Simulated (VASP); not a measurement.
Here is a VASP 6.6.1 calculation.

The input INCAR:

```
ALGO = Normal ; EDIFF = 1E-6
ENCUT = 520 ; GGA = PE
ISIF = 2 ; ISMEAR = 0
LASPH = True ; LCHARG = False
LREAL = False ; LWAVE = False
NBANDS = 63 ; NELM = 100
PREC = Accurate ; SIGMA = 0.1
```

Contents of KPOINTS:

```
k-points
0
Gamma
  4 4 2
```

POSCAR

```
Ga2GeO2
1.0
    3.8882509400      0.0000000000      0.0000000000
    0.0000000000      3.8882509400      0.0000000000
    0.0000000000      0.0000000000      7.9793470600
Ga Ge O
4 2 4
Direct
    0.5000000000      0.1845900000      0.0000000000
    0.5000000000      0.8154100000      0.0000000000
    0.8154100000      0.5000000000      0.5000000000
    0.1845900000      0.5000000000      0.5000000000
    0.0000000000      0.0000000000      0.7500000000
    0.0000000000      0.0000000000      0.2500000000
    0.2189660100      0.5000000000      0.0000000000
    0.7810339900      0.5000000000      0.0000000000
    0.5000000000      0.2189660100      0.5000000000
    0.5000000000      0.7810339900      0.5000000000
```

Potentials or basis: VASP PAW PBE potentials, release 64 (Ga_d, Ge_d, O).

Run with:

```sh
$ cat potpaw_PBE.64/Ga_d/POTCAR potpaw_PBE.64/Ge_d/POTCAR potpaw_PBE.64/O/POTCAR > POTCAR
$ mpirun -np 1 vasp_std > vasp.out
```

Task: Estimate the pressure.

Result: 139.3 GPa.

Task: Predict the largest force.

Result: 42.320 eV/Å.

Task: What does it give for the band gap on the k mesh?

Result: Zero (bands 52 and 53 overlap by 1.45 eV).

Stress tensor (GPa, compression positive):
```
204.02   0.00   0.00
  0.00 204.02   0.00
  0.00   0.00   9.98
```

Caveat: the k points lie up to 0.40 Å⁻¹ apart, too coarse for converged energies and pressures of a metal; atoms lie so close that the PAW spheres overlap strongly, which falsifies energies and pressures; forces of over 1 eV/Å act on the atoms, so gaps and moduli don't describe the material at rest.

Run time: the PBE single point behind this (10 atoms in its input) took 5.7 min of wall time on one MPI rank of Intel Xeon 8259CL. The host was shared, so the time is rough.
